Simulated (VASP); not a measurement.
Input of a VASP 6.6.1 run:

Contents of INCAR:

```
SYSTEM = In
ALGO = Normal
EDIFF = 1E-7
EDIFFG = -0.01
ENCUT = 500
GGA = PS
GGA_COMPAT = .False.
IBRION = 2
ISIF = 3
ISMEAR = -1
LASPH = .True.
LCHARG = .False.
LREAL = .False.
LWAVE = .False.
NELM = 120
NELMIN = 4
NSW = 80
PREC = Accurate
PSTRESS = 600.0
SIGMA = 0.1
```

KPOINTS

```
k-points
0
Gamma
  8 8 8
  0 0 0
```

The input POSCAR:

```
In
1.0
   -1.6254700000      1.6254700000      2.4737000000
    1.6254700000     -1.6254700000      2.4737000000
    1.6254700000      1.6254700000     -2.4737000000
In
1
Direct
    0.0000000000      0.0000000000      0.0000000000
```

Potentials or basis: VASP PAW PBE potentials, release 64 (In_d).

Command:

```sh
$ cat potpaw_PBE.64/In_d/POTCAR > POTCAR
$ mpirun -np 1 vasp_std > vasp.out
```

Q: What does it give for the relaxed cell?

A: a = 2.938 Å, b = 2.938 Å, c = 2.938 Å, α = 124.56°, β = 124.56°, γ = 82.27°.

Q: Predict the relaxed volume.

A: 16.53 Å³/atom.

The path:
```tsv
step	energy change (eV)	largest force (eV/Å)	pressure (GPa)	volume (Å³)
1	0.0000	0.0000	-1.01	26.14
2	103.6748	0.0000	8099.08	3.67
3	0.0069	0.0000	2.54	24.26
4	0.0495	0.0000	6.94	22.75
5	1.9337	0.0000	99.76	14.76
6	0.8721	0.0000	50.08	17.12
7	1.0591	0.0000	58.86	16.57
8	1.1202	0.0000	61.70	16.41
9	0.9876	0.0000	55.69	16.77
10	1.0675	0.0000	59.31	16.55
11	1.0662	0.0000	59.47	16.54
12	1.0667	0.0000	59.88	16.53
13	1.0689	0.0000	60.01	16.53
14	1.0670	0.0000	59.91	16.53
15	1.0774	0.0000	60.38	16.50
16	1.0691	0.0000	60.00	16.53
```

Caveat: the cell is relaxed towards a set pressure, so the run minimises the enthalpy, not the energy; the volume moved by over 15 % at a fixed basis, so the end points are rough; the PAW data sets were made with another functional, which shifts forces and pressure a little.

Run time: the PBEsol cell relaxation behind this took 4.5 min (wall time) on one MPI rank of Intel Xeon 8481C. The host was shared, so the time is rough.
